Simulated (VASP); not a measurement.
# SnTe (Fm-3m) in VASP: notebook

Aim: see how the results for SnTe move with the level of theory and the settings. Levels: PBEsol, r2SCAN. Tasks: single point.

Everything below comes from runs of VASP 6.6.1. Logs are shortened: lines on timing, memory, paths and dates and some standing lists are left out, and cuts for length are marked.

**1. The cell of the first run**

It takes space group Fm-3m (No. 225, cubic). Conventional cell: a = 6.302 Å, b = 6.302 Å, c = 6.302 Å, α = 90.00°, β = 90.00°, γ = 90.00°. Sn (site symmetry m-3m) has 6 Te at 3.15 Å within 4.1 Å. Within 4.1 Å of Te (site symmetry m-3m) lie 6 Sn at 3.15 Å.

**2. Single point, PBEsol**

INCAR reads:

```
PREC = Accurate ; ENCUT = 500
EDIFF = 1E-6 ; ISMEAR = 0
SIGMA = 0.01 ; LREAL = F
LASPH = T ; NELM = 120
ALGO = Normal ; ISIF = 2
LWAVE = F ; LCHARG = F
GGA = PS ; NBANDS = 17
GGA_COMPAT = F
```

KPOINTS reads:

```
Automatic mesh
0
Gamma
  4 4 4
```

POSCAR reads:

```
SnTe
1.0
    0.0000000000      3.1508500000      3.1508500000
    3.1508500000      0.0000000000      3.1508500000
    3.1508500000      3.1508500000      0.0000000000
Sn Te
1 1
Direct
    0.0000000000      0.0000000000      0.0000000000
    0.5000000000      0.5000000000      0.5000000000
```

Potentials or basis: VASP PAW PBE potentials, release 64 (Sn_d, Te).

Run with:

```bash
$ cat potpaw_PBE.64/Sn_d/POTCAR potpaw_PBE.64/Te/POTCAR > POTCAR
$ mpirun -np 1 vasp_std > vasp.out
```

OUTCAR:

```text
PREC = Accurate
   ENCUT = 500
   EDIFF = 1E-6
   ISMEAR = 0
   LREAL = F
   LASPH = T
   NELM = 120
   ISIF = 2
   GGA = PS

 ion  position               nearest neighbor table
   1  0.000  0.000  0.000-   2 3.15   2 3.15   2 3.15   2 3.15   2 3.15   2 3.15
   2  0.500  0.500  0.500-   1 3.15   1 3.15   1 3.15   1 3.15   1 3.15   1 3.15

  LATTYP: Found a face centered cubic cell.
 ALAT       =     6.3017000000

  Lattice vectors:

 A1 = (   0.0000000000,   3.1508500000,   3.1508500000)
 A2 = (   3.1508500000,   0.0000000000,   3.1508500000)
 A3 = (   3.1508500000,   3.1508500000,   0.0000000000)

Analysis of symmetry for initial positions (statically):
=====================================================================
 Subroutine PRICEL returns:
 Original cell was already a primitive cell.

 Routine SETGRP: Setting up the symmetry group for a
 face centered cubic supercell.

 Subroutine GETGRP returns: Found 48 space group operations
 (whereof 48 operations were pure point group operations)
 out of a pool of 48 trial point group operations.

The static configuration has the point symmetry O_h .

Analysis of symmetry for dynamics (positions and initial velocities):
=====================================================================
 Subroutine PRICEL returns:
 Original cell was already a primitive cell.

 Routine SETGRP: Setting up the symmetry group for a
 face centered cubic supercell.

 Subroutine GETGRP returns: Found 48 space group operations
 (whereof 48 operations were pure point group operations)
 out of a pool of 48 trial point group operations.

The dynamic configuration has the point symmetry O_h .

 Subroutine INISYM returns: Found 48 space group operations
 (whereof 48 operations are pure point group operations),
 and found     1 'primitive' translations

----------------------------------------------------------------------------------------

                                     Primitive cell

  volume of cell :      62.5624

  direct lattice vectors                    reciprocal lattice vectors
     0.000000000  3.150850000  3.150850000    -0.158687338  0.158687338  0.158687338
     3.150850000  0.000000000  3.150850000     0.158687338 -0.158687338  0.158687338
     3.150850000  3.150850000  0.000000000     0.158687338  0.158687338 -0.158687338

  length of vectors
     4.455974803  4.455974803  4.455974803     0.274854533  0.274854533  0.274854533

  position of ions in fractional coordinates (direct lattice)
     0.000000000  0.000000000  0.000000000
     0.500000000  0.500000000  0.500000000

  ion indices of the primitive-cell ions
   primitive index   ion index
                 1           1
                 2           2

----------------------------------------------------------------------------------------

 KPOINTS: Automatic mesh

Automatic generation of k-mesh.
 Grid dimensions read from file:
 generate k-points for:    4    4    4

 Generating k-lattice:

  Cartesian coordinates                     Fractional coordinates (reciprocal lattice)
    -0.039671835  0.039671835  0.039671835     0.250000000  0.000000000  0.000000000
     0.039671835 -0.039671835  0.039671835     0.000000000  0.250000000  0.000000000
     0.039671835  0.039671835 -0.039671835     0.000000000  0.000000000  0.250000000

  Length of vectors
     0.068713633  0.068713633  0.068713633

  Shift w.r.t. Gamma in fractional coordinates (k-lattice)
     0.000000000  0.000000000  0.000000000

 Subroutine IBZKPT returns following result:
 ===========================================

 Found      8 irreducible k-points:

 Following reciprocal coordinates:
            Coordinates               Weight
  0.000000  0.000000  0.000000      1.000000
  0.250000  0.000000  0.000000      8.000000
  0.500000  0.000000  0.000000      4.000000
  0.250000  0.250000  0.000000      6.000000
  0.500000  0.250000  0.000000     24.000000
 -0.250000  0.250000  0.000000     12.000000
  0.500000  0.500000  0.000000      3.000000
 -0.250000  0.500000  0.250000      6.000000
   k-points           NKPTS =      8   k-points in BZ     NKDIM =      8   number of bands    NBANDS=     17
   number of dos      NEDOS =    301   number of ions     NIONS =      2
   total plane-waves  NPLWV =  32768
   dimension x,y,z NGX =    32 NGY =   32 NGZ =   32
   dimension x,y,z NGXF=    64 NGYF=   64 NGZF=   64
   ions per type =               1   1
   NGX,Y,Z   is equivalent  to a cutoff of  11.94, 11.94, 11.94 a.u.
   NGXF,Y,Z  is equivalent  to a cutoff of  23.88, 23.88, 23.88 a.u.
 SYSTEM =  unknown system
   PREC   = accura    normal or accurate (medium, high low for compatibility)
   ISTART =      0    job   : 0-new  1-cont  2-samecut
   ICHARG =      2    charge: 1-file 2-atom 10-const
   ISPIN  =      1    spin polarized calculation?
   LNONCOLLINEAR =      F non collinear calculations
   LSORBIT =      F    spin-orbit coupling
   LASPH  =      T    aspherical Exc in radial PAW
   ENCUT  =  500.0 eV  36.75 Ry    6.06 a.u.   8.12  8.12  8.12*2*pi/ulx,y,z
   NELM   =    120;   NELMIN=  2; NELMDL= -5     # of ELM steps
   EDIFF  = 0.1E-05   stopping-criterion for ELM
   LREAL  =      F    real-space projection
   EDIFFG = 0.1E-04   stopping-criterion for IOM
   NSW    =      0    number of steps for IOM
   IBRION =     -1    ionic relax: 0-MD 1-quasi-New 2-CG
   NFREE  =      0    steps in history (QN), initial steepest desc. (CG)
   ISIF   =      2    stress and relaxation
   ISYM   =      2    0-nonsym 1-usesym 2-fastsym
   POTIM  = 0.5000    time-step for ionic-motion
   TEBEG  =    0.0;   TEEND  =   0.0 temperature during run
   PSTRESS=    0.0 pullay stress
   NELECT =      20.0000    total number of electrons
   NUPDOWN=      -1.0000    fix difference up-down
   EMIN   =  10.00;   EMAX   =-10.00  energy-range for DOS
   EFERMI =   0.00;   METHOD = LEGACY
   ISMEAR =     0;   SIGMA  =   0.01  broadening in eV -4-tet -1-fermi 0-gaus
   EFERMI_NEDOS =   21; number of points for ismear=-14 and -15
   IALGO  =     38    algorithm
   IMIX   =      4    mixing-type and parameters
     AMIX     =   0.40;   BMIX     =  1.00
     AMIX_MAG =   1.60;   BMIX_MAG =  1.00
  volume/ion in A,a.u.               =      31.28       211.10
  Fermi-wavevector in a.u.,A,eV,Ry     =   1.119387  2.115336 17.048485  1.253028
  Thomas-Fermi vector in A             =   2.256026
   LORBIT       =      0    0 simple, 1 ext, 2 COOP (PROOUT), +10 PAW based schemes
   GGA     = PS    functional components
   LHFCALC =     F    Hartree Fock is set to
   AEXX    =    0.0000 exact exchange contribution
   IVDW    =     0    specifies the selected vdW correction
   LEPSILON=     F    determine dielectric tensor
   LRPA    =     F    only Hartree local field effects (RPA)
 non-spin polarized calculation
 Gauss-broadening in eV      SIGMA  =   0.01
  energy-cutoff  :      500.00
  volume of cell :       62.56
 maximum number of plane-waves:      1639
   NGX = 17   NGY = 17   NGZ = 17

 number of electron      20.0000011 magnetization

 Free energy of the ion-electron system (eV)
  ---------------------------------------------------
  ext. energy  EPLUGINS =         0.00000000
  ---------------------------------------------------
  free energy    TOTEN  =        -8.34581370 eV

  energy without entropy =       -8.34581370  energy(sigma->0) =       -8.34581370

 E-fermi :   6.8086     XC(G=0):  -9.6711

 val. band max:        6.7314870276   @ k =   0.5000   0.0000   0.0000
 cond. band min:       6.8678927003   @ k =   0.5000   0.0000   0.0000
 fundamental gap:      0.1364056727
 Fermi energy:         6.8085832699

 k-point     1 :       0.0000    0.0000    0.0000
  band No.  band energies     occupation
      1     -15.0373      2.00000
      2     -15.0373      2.00000
      3     -15.0285      2.00000
      4     -15.0285      2.00000
      5     -15.0285      2.00000
      6      -6.0476      2.00000
[... 9 lines left out ...]
     16      11.5069      0.00000
     17      13.4764      0.00000

 k-point     2 :       0.2500    0.0000    0.0000
  band No.  band energies     occupation
      1     -15.0396      2.00000
      2     -15.0396      2.00000
      3     -15.0277      2.00000
      4     -15.0253      2.00000
      5     -15.0253      2.00000
      6      -5.5457      2.00000
[... 9 lines left out ...]
     16      12.7214      0.00000
     17      16.5908      0.00000

 k-point     3 :       0.5000    0.0000    0.0000
  band No.  band energies     occupation
      1     -15.0423      2.00000
      2     -15.0423      2.00000
      3     -15.0269      2.00000
      4     -15.0216      2.00000
      5     -15.0216      2.00000
      6      -4.7668      2.00000
[... 9 lines left out ...]
     16      15.6267      0.00000
     17      15.6267      0.00000

 k-point     4 :       0.2500    0.2500    0.0000
  band No.  band energies     occupation
      1     -15.0454      2.00000
      2     -15.0348      2.00000
      3     -15.0305      2.00000
      4     -15.0232      2.00000
      5     -15.0232      2.00000
      6      -5.3878      2.00000
[... 9 lines left out ...]
     16      14.3593      0.00000
     17      14.3593      0.00000

 k-point     5 :       0.5000    0.2500    0.0000
  band No.  band energies     occupation
      1     -15.0483      2.00000
      2     -15.0371      2.00000
      3     -15.0283      2.00000
      4     -15.0213      2.00000
      5     -15.0198      2.00000
      6      -4.6383      2.00000
[... 9 lines left out ...]
     16      15.9284      0.00000
     17      16.8144      0.00000

 k-point     6 :      -0.2500    0.2500    0.0000
  band No.  band energies     occupation
      1     -15.0427      2.00000
      2     -15.0409      2.00000
      3     -15.0254      2.00000
      4     -15.0233      2.00000
      5     -15.0228      2.00000
      6      -4.8832      2.00000
[... 9 lines left out ...]
     16      14.6410      0.00000
     17      15.6722      0.00000

 k-point     7 :       0.5000    0.5000    0.0000
  band No.  band energies     occupation
      1     -15.0551      2.00000
      2     -15.0324      2.00000
      3     -15.0324      2.00000
      4     -15.0175      2.00000
      5     -15.0175      2.00000
      6      -4.4644      2.00000
[... 9 lines left out ...]
     16      17.2778      0.00000
     17      17.8453      0.00000

 k-point     8 :      -0.2500    0.5000    0.2500
  band No.  band energies     occupation
      1     -15.0494      2.00000
      2     -15.0373      2.00000
      3     -15.0251      2.00000
      4     -15.0251      2.00000
      5     -15.0175      2.00000
      6      -4.3756      2.00000
[... 9 lines left out ...]
     16      17.1490      0.00000
     17      17.7000      0.00000

------------------------ aborting loop because EDIFF is reached ----------------------------------------

  FORCE on cell =-STRESS in cart. coord.  units (eV):
  Direction    XX          YY          ZZ          XY          YZ          ZX
  --------------------------------------------------------------------------------------
  -------------------------------------------------------------------------------------
  Total       -0.4132289     -0.4132289     -0.4132289     -0.0000000      0.0000000      0.0000000
  in kB      -10.5824951    -10.5824951    -10.5824951     -0.0000000      0.0000000      0.0000000
  external PRESSURE =     -10.5824951 kB  Pullay stress =       0.0000000 kB

 VOLUME and BASIS-vectors are now :
 -----------------------------------------------------------------------------
  energy-cutoff  :      500.00
  volume of cell :       62.56
      direct lattice vectors                 reciprocal lattice vectors
     0.000000000  3.150850000  3.150850000    -0.158687338  0.158687338  0.158687338
     3.150850000  0.000000000  3.150850000     0.158687338 -0.158687338  0.158687338
     3.150850000  3.150850000  0.000000000     0.158687338  0.158687338 -0.158687338

 POSITION                                       TOTAL-FORCE (eV/Angst)
 -----------------------------------------------------------------------------------
      0.00000      0.00000      0.00000         0.000000      0.000000     -0.000000
      3.15085      3.15085      3.15085        -0.000000     -0.000000      0.000000
 -----------------------------------------------------------------------------------
    total drift:                                0.000000     -0.000000     -0.000000

  FREE ENERGIE OF THE ION-ELECTRON SYSTEM (eV)
  ---------------------------------------------------
  free  energy   TOTEN  =        -8.3458136989 eV

  energy  without entropy=       -8.3458136989  energy(sigma->0) =       -8.34581370
```

Wall time 14 s (1 thread of Intel Xeon 8481C, shared host); peak memory 0.17 GiB.

What came out:

| Property | Result |
| --- | --- |
| Free energy | -8.3458 eV |
| Pressure | -1.1 GPa |
| Band gap on the k mesh | 0.14 eV |

Caveat: the k points lie up to 0.43 Å⁻¹ apart; semilocal functionals underestimate gaps, and a narrow one can read as zero; the PAW data sets were made with another functional, which shifts forces and pressure a little; spin-orbit coupling is left out, which moves the levels of the heavy elements. A k mesh can miss the band edges.

**3. Single point, r2SCAN**

This run uses another cell than the first one, of 31.10 Å³/atom.

POSCAR reads:

```
SnTe
1.0
    0.0000000000      3.1446503340      3.1446503340
    3.1446503340      0.0000000000      3.1446503340
    3.1446503340      3.1446503340      0.0000000000
Sn Te
1 1
Direct
    0.0000000000      1.0000000000      1.0000000000
    0.5000000000      0.5000000000      0.5000000000
```

INCAR.step1 reads:

```
SYSTEM = SnTe
ALGO = Normal
EDIFF = 1E-5
ENCUT = 550
GGA = PE
GGA_COMPAT = .FALSE.
ISMEAR = 0
LASPH = .TRUE.
LCHARG = .FALSE.
LREAL = .FALSE.
LWAVE = .TRUE.
NBANDS = 17
NELM = 120
PREC = Accurate
SIGMA = 0.02
```

INCAR.step2 reads:

```
SYSTEM = SnTe
ALGO = Normal
EDIFF = 1E-6
ENCUT = 550
GGA_COMPAT = .FALSE.
ISIF = 2
ISMEAR = 0
ISTART = 1
LASPH = .TRUE.
LCHARG = .FALSE.
LMIXTAU = .TRUE.
LREAL = .FALSE.
LWAVE = .FALSE.
METAGGA = R2SCAN
NBANDS = 17
NELM = 120
PREC = Accurate
SIGMA = 0.02
```

KPOINTS reads:

```
k-points
0
G
  8 8 8
  0 0 0
```

Potentials or basis: VASP PAW PBE potentials, release 64 (Sn_d, Te).

Run with:

```bash
$ cat potpaw_PBE.64/Sn_d/POTCAR potpaw_PBE.64/Te/POTCAR > POTCAR
$ cp INCAR.step1 INCAR
$ mpirun -np 1 vasp_std > vasp.out
$ cp INCAR.step2 INCAR
$ mpirun -np 1 vasp_std > vasp.out
```

It took 84 s on 1 thread of Intel Xeon (Emerald Rapids), shared host; peak memory 0.23 GiB.

It converged, with:

```
Free energy            : -50.6711 eV
Pressure               : 1.9 GPa
Band gap on the k mesh : 0.01 eV
```

Levels at points of the mesh, in eV from the valence-band top:
```csv
k point,band 7,band 8,band 9,band 10,band 11,band 12,band 13,band 14
"(0.00, 0.00, 0.00)",-4.81,-2.61,-2.61,-2.61,3.35,3.35,3.35,4.85
"(0.50, 0.00, 0.00)",-8.95,-2.24,-2.24,0.00,0.01,0.16,0.16,8.13
"(0.50, 0.50, 0.00)",-6.88,-6.13,-4.26,-4.26,2.19,5.04,5.04,6.67
```

Caveat: semilocal functionals underestimate gaps, and a narrow one can read as zero; the PAW data sets were made with another functional, which shifts forces and pressure a little; spin-orbit coupling is left out, which moves the levels of the heavy elements. A k mesh can miss the band edges.
